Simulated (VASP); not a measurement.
# Cr (Pm-3m) in VASP: a series of runs

The runs below take Cr through single point, relaxation of cell and atoms, with PBE.

All numbers are computed with VASP 6.6.1; they aren't measurements. Logs are shortened: lines on timing, memory, paths and dates and some standing lists are left out, and cuts for length are marked.

## 1. The cell of the first run

Symmetry: Pm-3m, No. 221, cubic system. Conventional cell: a = 2.340 Å, b = 2.340 Å, c = 2.340 Å, α = 90.00°, β = 90.00°, γ = 90.00°. Cr (site symmetry m-3m) has 6 Cr at 2.34 Å within 3.1 Å.

This isn't the form of Cr at room conditions, which is bcc.

## 2. Single point, PBE

The input, INCAR:

```
SYSTEM = Cr
PREC = Accurate ; ENCUT = 520
EDIFF = 1E-6 ; ISMEAR = 0
SIGMA = 0.1 ; LREAL = .FALSE.
LASPH = .TRUE. ; NELM = 60
ALGO = Fast ; ISIF = 2
LWAVE = .FALSE. ; LCHARG = .FALSE.
GGA = PE ; NBANDS = 12
```

The input, KPOINTS:

```
regular mesh
0
G
  24 24 24
  0 0 0
```

The input, POSCAR:

```
Cr
1.0
    2.3395195745      0.0000000000      0.0000000000
    0.0000000000      2.3395195745      0.0000000000
    0.0000000000      0.0000000000      2.3395195745
Cr
1
Direct
    0.0000000000      0.0000000000      0.0000000000
```

Potentials or basis: VASP PAW PBE potentials, release 64 (Cr_pv).

On the command line:

```bash
cat potpaw_PBE.64/Cr_pv/POTCAR > POTCAR
mpirun -np 1 vasp_std > vasp.out
```

OUTCAR:

```text
SYSTEM = Cr
   PREC = Accurate
   ENCUT = 520
   EDIFF = 1E-6
   ISMEAR = 0
   LREAL = .FALSE.
   LASPH = .TRUE.
   NELM = 60
   ISIF = 2
   GGA = PE

 ion  position               nearest neighbor table
   1  0.000  0.000  0.000-

  LATTYP: Found a simple cubic cell.
 ALAT       =     2.3395195745

  Lattice vectors:

 A1 = (   2.3395195745,   0.0000000000,   0.0000000000)
 A2 = (   0.0000000000,   2.3395195745,   0.0000000000)
 A3 = (   0.0000000000,   0.0000000000,   2.3395195745)

Analysis of symmetry for initial positions (statically):
=====================================================================
 Subroutine PRICEL returns:
 Original cell was already a primitive cell.

 Routine SETGRP: Setting up the symmetry group for a
 simple cubic supercell.

 Subroutine GETGRP returns: Found 48 space group operations
 (whereof 48 operations were pure point group operations)
 out of a pool of 48 trial point group operations.

The static configuration has the point symmetry O_h .

Analysis of symmetry for dynamics (positions and initial velocities):
=====================================================================
 Subroutine PRICEL returns:
 Original cell was already a primitive cell.

 Routine SETGRP: Setting up the symmetry group for a
 simple cubic supercell.

 Subroutine GETGRP returns: Found 48 space group operations
 (whereof 48 operations were pure point group operations)
 out of a pool of 48 trial point group operations.

The dynamic configuration has the point symmetry O_h .

 Subroutine INISYM returns: Found 48 space group operations
 (whereof 48 operations are pure point group operations),
 and found     1 'primitive' translations

----------------------------------------------------------------------------------------

                                     Primitive cell

  volume of cell :      12.8050

  direct lattice vectors                    reciprocal lattice vectors
     2.339519575  0.000000000  0.000000000     0.427438185  0.000000000  0.000000000
     0.000000000  2.339519575  0.000000000     0.000000000  0.427438185  0.000000000
     0.000000000  0.000000000  2.339519575     0.000000000  0.000000000  0.427438185

  length of vectors
     2.339519575  2.339519575  2.339519575     0.427438185  0.427438185  0.427438185

  position of ions in fractional coordinates (direct lattice)
     0.000000000  0.000000000  0.000000000

  ion indices of the primitive-cell ions
   primitive index   ion index
                 1           1

----------------------------------------------------------------------------------------

 KPOINTS: regular mesh

Automatic generation of k-mesh.
 Grid dimensions read from file:
 generate k-points for:   24   24   24

 Generating k-lattice:

  Cartesian coordinates                     Fractional coordinates (reciprocal lattice)
     0.017809924  0.000000000  0.000000000     0.041666667  0.000000000  0.000000000
     0.000000000  0.017809924  0.000000000     0.000000000  0.041666667  0.000000000
     0.000000000  0.000000000  0.017809924     0.000000000  0.000000000  0.041666667

  Length of vectors
     0.017809924  0.017809924  0.017809924

  Shift w.r.t. Gamma in fractional coordinates (k-lattice)
     0.000000000  0.000000000  0.000000000

 Subroutine IBZKPT returns following result:
 ===========================================

 Found    455 irreducible k-points:

 Following reciprocal coordinates:
            Coordinates               Weight
  0.000000  0.000000  0.000000      1.000000
  0.041667  0.000000  0.000000      6.000000
  0.083333  0.000000  0.000000      6.000000
  0.125000  0.000000  0.000000      6.000000
  0.166667  0.000000  0.000000      6.000000
  0.208333  0.000000  0.000000      6.000000
[... 16 lines left out ...]
  0.416667  0.041667  0.000000     24.000000
  0.458333  0.041667  0.000000     24.000000
 [... further k-points ...]
   k-points           NKPTS =    455   k-points in BZ     NKDIM =    455   number of bands    NBANDS=     12
   number of dos      NEDOS =    301   number of ions     NIONS =      1
   total plane-waves  NPLWV =   5832
   dimension x,y,z NGX =    18 NGY =   18 NGZ =   18
   dimension x,y,z NGXF=    36 NGYF=   36 NGZF=   36
   ions per type =               1
   NGX,Y,Z   is equivalent  to a cutoff of  12.79, 12.79, 12.79 a.u.
   NGXF,Y,Z  is equivalent  to a cutoff of  25.58, 25.58, 25.58 a.u.
 SYSTEM =  Cr
   PREC   = accura    normal or accurate (medium, high low for compatibility)
   ISTART =      0    job   : 0-new  1-cont  2-samecut
   ICHARG =      2    charge: 1-file 2-atom 10-const
   ISPIN  =      1    spin polarized calculation?
   LNONCOLLINEAR =      F non collinear calculations
   LSORBIT =      F    spin-orbit coupling
   LASPH  =      T    aspherical Exc in radial PAW
   ENCUT  =  520.0 eV  38.22 Ry    6.18 a.u.   4.35  4.35  4.35*2*pi/ulx,y,z
   NELM   =     60;   NELMIN=  2; NELMDL= -5     # of ELM steps
   EDIFF  = 0.1E-05   stopping-criterion for ELM
   LREAL  =      F    real-space projection
   EDIFFG = 0.1E-04   stopping-criterion for IOM
   NSW    =      0    number of steps for IOM
   IBRION =     -1    ionic relax: 0-MD 1-quasi-New 2-CG
   NFREE  =      0    steps in history (QN), initial steepest desc. (CG)
   ISIF   =      2    stress and relaxation
   ISYM   =      2    0-nonsym 1-usesym 2-fastsym
   POTIM  = 0.5000    time-step for ionic-motion
   TEBEG  =    0.0;   TEEND  =   0.0 temperature during run
   PSTRESS=    0.0 pullay stress
   NELECT =      12.0000    total number of electrons
   NUPDOWN=      -1.0000    fix difference up-down
   EMIN   =  10.00;   EMAX   =-10.00  energy-range for DOS
   EFERMI =   0.00;   METHOD = LEGACY
   ISMEAR =     0;   SIGMA  =   0.10  broadening in eV -4-tet -1-fermi 0-gaus
   EFERMI_NEDOS =   21; number of points for ismear=-14 and -15
   IALGO  =     68    algorithm
   IMIX   =      4    mixing-type and parameters
     AMIX     =   0.40;   BMIX     =  1.00
     AMIX_MAG =   1.60;   BMIX_MAG =  1.00
  volume/ion in A,a.u.               =      12.81        86.41
  Fermi-wavevector in a.u.,A,eV,Ry     =   1.602047  3.027430 34.920091  2.566554
  Thomas-Fermi vector in A             =   2.698929
   LORBIT       =      0    0 simple, 1 ext, 2 COOP (PROOUT), +10 PAW based schemes
   GGA     = PE    functional components
   LHFCALC =     F    Hartree Fock is set to
   AEXX    =    0.0000 exact exchange contribution
   IVDW    =     0    specifies the selected vdW correction
   LEPSILON=     F    determine dielectric tensor
   LRPA    =     F    only Hartree local field effects (RPA)
 non-spin polarized calculation
 RMM-DIIS sequential band-by-band and
 Gauss-broadening in eV      SIGMA  =   0.10
  energy-cutoff  :      520.00
  volume of cell :       12.81
 maximum number of plane-waves:       360
 NGX is ok and might be reduce to    18
   NGX =  9   NGY =  9   NGZ =  9

 number of electron      12.0000002 magnetization

 Free energy of the ion-electron system (eV)
  ---------------------------------------------------
  ext. energy  EPLUGINS =         0.00000000
  ---------------------------------------------------
  free energy    TOTEN  =        -8.50248241 eV

  energy without entropy =       -8.49405014  energy(sigma->0) =       -8.49826628

 E-fermi :   9.6651     XC(G=0): -12.9540

 val. band max:        9.6642747183   @ k =   0.4167   0.3333   0.1250
 cond. band min:       9.6678764699   @ k =   0.4167   0.2500   0.2500
 fundamental gap:      0.0036017516
 Fermi energy:         9.6650845606

 k-point     1 :       0.0000    0.0000    0.0000
  band No.  band energies     occupation
      1     -32.8704      2.00000
      2     -32.8704      2.00000
      3     -32.8704      2.00000
      4       2.3080      2.00000
      5       6.4850      2.00000
      6       6.4850      2.00000
      7      12.1175      0.00000
      8      12.1175      0.00000
      9      12.1175      0.00000
     10      17.1823      0.00000
     11      29.2496      0.00000
     12      29.2496      0.00000

 k-point     2 :       0.0417    0.0000    0.0000
  band No.  band energies     occupation
      1     -32.8888      2.00000
      2     -32.8689      2.00000
      3     -32.8689      2.00000
      4       2.3639      2.00000
      5       6.4970      2.00000
      6       6.5252      2.00000
      7      12.0786      0.00000
      8      12.0786      0.00000
      9      12.1204      0.00000
     10      17.1822      0.00000
     11      28.6754      0.00000
     12      29.3344      0.00000

 k-point     3 :       0.0833    0.0000    0.0000
  band No.  band energies     occupation
      1     -32.9423      2.00000
      2     -32.8644      2.00000
      3     -32.8644      2.00000
      4       2.5290      2.00000
      5       6.5326      2.00000
      6       6.6445      2.00000
      7      11.9663      0.00000
      8      11.9663      0.00000
      9      12.1291      0.00000
     10      17.1822      0.00000
     11      27.3973      0.00000
     12      29.5850      0.00000
[... 286 lines left out ...]
 k-point    23 :       0.4167    0.0417    0.0000
  band No.  band energies     occupation
      1     -33.8296      2.00000
      2     -32.8022      2.00000
      3     -32.7835      2.00000
      4       6.1764      2.00000
      5       7.2270      2.00000
      6       8.7215      2.00000
      7      10.2868      0.00000
      8      10.4149      0.00000
      9      12.2487      0.00000
     10      17.1633      0.00000
     11      17.5483      0.00000
     12      30.7676      0.00000

 k-point    24 :       0.4583    0.0417    0.0000
  band No.  band energies     occupation
      1     -33.8789      2.00000
      2     -32.7975      2.00000
      3     -32.7788      2.00000
      4       6.4998      2.00000
      5       7.2688      2.00000
      6       8.7464      2.00000
      7      10.2014      0.00000
      8      10.3993      0.00000
      9      12.2578      0.00000
     10      17.0302      0.00000
     11      17.2307      0.00000
     12      30.6327      0.00000

 [... further k-points ...]

------------------------ aborting loop because EDIFF is reached ----------------------------------------

  FORCE on cell =-STRESS in cart. coord.  units (eV):
  Direction    XX          YY          ZZ          XY          YZ          ZX
  --------------------------------------------------------------------------------------
  -------------------------------------------------------------------------------------
  Total       -0.0015588     -0.0015588     -0.0015588      0.0000000      0.0000000      0.0000000
  in kB       -0.1950356     -0.1950356     -0.1950356      0.0000000      0.0000000      0.0000000
  external PRESSURE =      -0.1950356 kB  Pullay stress =       0.0000000 kB

 VOLUME and BASIS-vectors are now :
 -----------------------------------------------------------------------------
  energy-cutoff  :      520.00
  volume of cell :       12.81
      direct lattice vectors                 reciprocal lattice vectors
     2.339519575  0.000000000  0.000000000     0.427438185  0.000000000  0.000000000
     0.000000000  2.339519575  0.000000000     0.000000000  0.427438185  0.000000000
     0.000000000  0.000000000  2.339519575     0.000000000  0.000000000  0.427438185

 POSITION                                       TOTAL-FORCE (eV/Angst)
 -----------------------------------------------------------------------------------
      0.00000      0.00000      0.00000         0.000000      0.000000      0.000000
 -----------------------------------------------------------------------------------
    total drift:                                0.000000      0.000000      0.000000

  FREE ENERGIE OF THE ION-ELECTRON SYSTEM (eV)
  ---------------------------------------------------
  free  energy   TOTEN  =        -8.5024824087 eV

  energy  without entropy=       -8.4940501418  energy(sigma->0) =       -8.49826628
```

It took 75 s on 1 thread of Intel Xeon 8259CL, shared host; peak memory 0.18 GiB.

Results:

```
Free energy            : -8.5025 eV
Pressure               : 0.0 GPa
Band gap on the k mesh : zero (bands 6 and 7 overlap by 1.75 eV)
```

Levels at points of the mesh, in eV from the Fermi level:
| k point | band 2 | band 3 | band 4 | band 5 | band 6 | band 7 | band 8 | band 9 | band 10 | band 11 |
| --- | --- | --- | --- | --- | --- | --- | --- | --- | --- | --- |
| (0.00, 0.00, 0.00) | -42.54 | -42.54 | -7.36 | -3.18 | -3.18 | 2.45 | 2.45 | 2.45 | 7.52 | 19.58 |
| (0.50, 0.00, 0.00) | -42.44 | -42.44 | -3.10 | -2.42 | -0.70 | 0.50 | 0.50 | 2.63 | 7.23 | 7.54 |
| (0.50, 0.50, 0.00) | -43.41 | -42.36 | -4.54 | -1.69 | 0.92 | 0.92 | 3.71 | 6.17 | 6.17 | 7.51 |
| (0.50, 0.50, 0.50) | -43.28 | -43.28 | -2.92 | -2.92 | -2.92 | 3.82 | 3.82 | 7.52 | 11.15 | 14.05 |

Caveat: the run has no spin polarisation. Spin polarisation is off, so any magnetic state and its effect on volume and gap are missing.

## 3. Relaxation of cell and atoms, PBE

This run uses another cell than the first one, of 12.91 Å³/atom.

The input, INCAR:

```
PREC = Accurate ; ENCUT = 600
EDIFF = 1E-7 ; ISMEAR = 0
SIGMA = 0.1 ; LREAL = F
LASPH = T ; NELM = 60
ALGO = Normal ; ISIF = 3
LWAVE = F ; LCHARG = F
GGA = PE ; IBRION = 2
NSW = 100 ; EDIFFG = -0.01
```

The input, KPOINTS:

```
Automatic mesh
0
Gamma
  24 24 24
```

The input, POSCAR:

```
Cr
1.0
    2.3456889416      0.0000000000      0.0000000000
    0.0000000000      2.3456889416      0.0000000000
    0.0000000000      0.0000000000      2.3456889416
Cr
1
Direct
    0.0000000000      0.0000000000      0.0000000000
```

Potentials or basis: VASP PAW PBE potentials, release 64 (Cr_pv).

On the command line:

```bash
cat potpaw_PBE.64/Cr_pv/POTCAR > POTCAR
mpirun -np 1 vasp_std > vasp.out
```

Wall time 3 min (1 thread of Intel Xeon 8259CL, shared host); peak memory 0.19 GiB.

It converged, with:

- Free energy: -8.5024 eV
- Relaxed volume: 12.79 Å³/atom
- Relaxed cell: a = 2.339 Å, b = 2.339 Å, c = 2.339 Å, α = 90.00°, β = 90.00°, γ = 90.00°
- Space group after relaxing (to 0.1 Å): Pm-3m (No. 221)
- Energy gained by relaxing: 0.6 meV/atom
- Ionic steps: 3
- Pressure after relaxing: 0.0 GPa
- Band gap on the k mesh: zero (bands 6 and 7 overlap by 1.76 eV)

The path:
| step | energy change (eV) | largest force (eV/Å) | pressure (GPa) | volume (Å³) |
| --- | --- | --- | --- | --- |
| 1 | 0.0000 | 0.0000 | -1.71 | 12.91 |
| 2 | 0.0003 | 0.0000 | 2.15 | 12.65 |
| 3 | -0.0006 | 0.0000 | 0.00 | 12.79 |

Final structure:
```xyz
1
Lattice="2.3386 0.0000 0.0000 0.0000 2.3386 0.0000 0.0000 0.0000 2.3386" Properties=species:S:1:pos:R:3 pbc="T T T"
Cr    0.0000    0.0000    0.0000
```

Levels at points of the mesh, in eV from the Fermi level:
```tsv
k point	band 4	band 5	band 6	band 7	band 8	band 9
(0.00, 0.00, 0.00)	-7.36	-3.19	-3.19	2.46	2.46	2.46
(0.50, 0.00, 0.00)	-3.10	-2.42	-0.70	0.50	0.50	2.63
(0.50, 0.50, 0.00)	-4.55	-1.69	0.92	0.92	3.72	6.18
(0.50, 0.50, 0.50)	-2.93	-2.93	-2.93	3.83	3.83	7.52
```

Caveat: the run has no spin polarisation.
